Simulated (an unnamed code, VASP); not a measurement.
# One calculation of SiO2, two programs

```xyz
6
Lattice="4.2299 0.0000 0.0000 0.0000 4.2299 0.0000 0.0000 0.0000 2.5336" Properties=species:S:1:pos:R:3 pbc="T T T"
Si    2.1149    2.1149    1.2668
Si    0.0000    0.0000    0.0000
O     2.9373    2.9373    0.0000
O     0.8224    3.4075    1.2668
O     1.2926    1.2926    0.0000
O     3.4075    0.8224    1.2668
```

Alike in both runs: task single point; functional LDA; k mesh 6 × 6 × 8; occupations gaussian, width 0.05 eV; no spin polarisation.

```csv
,VASP,unnamed code
version,VASP 6.6.1,unnamed code
potentials or method,"VASP PAW LDA potentials, release 64 (Si, O_h)","scalar-relativistic, plane waves, PAW"
plane-wave cutoff (eV),1340,520
valence electrons in the cell,32,32
```

```csv
,VASP,unnamed code,unnamed code less VASP
gap on the k mesh at the Fermi level (eV),6.25,6.23,-0.016
least direct gap on the mesh (eV),6.25,6.23,-0.016
pressure (GPa),9.4,8.8,-0.61
"traceless stress, the component that is largest in VASP (GPa)",25.15,24.77,-0.384
rms of the force components (eV/Å),0.111,0.127,+0.0154
```

The unnamed code warns that its potentials were made for another functional, while VASP's fit it. LDA's correlation is that of Perdew and Zunger in VASP and of Perdew and Wang (1992) in the unnamed code. Atom by atom the forces differ by 0.015 eV/Å (rms over components).

How long it took:

|  | VASP | unnamed code |
| --- | --- | --- |
| wall time | not given | 3.8 s |
| run on | 1 core | 2 threads |
| processor | Intel Xeon 6975P-C (Granite Rapids) | Arm Neoverse N1 |
| launch command | `mpirun -np 1 vasp_std > vasp.out` | `dft run input.yaml --threads 2 --pin off --max-ram 4096MiB --backend cpu --events-out ev --progress --plain --runs-dir out` |

Each time is that of a single run on a host shared with other jobs, which can slow it. A run may also have computed things that aren't shown. The unnamed code was a development build.
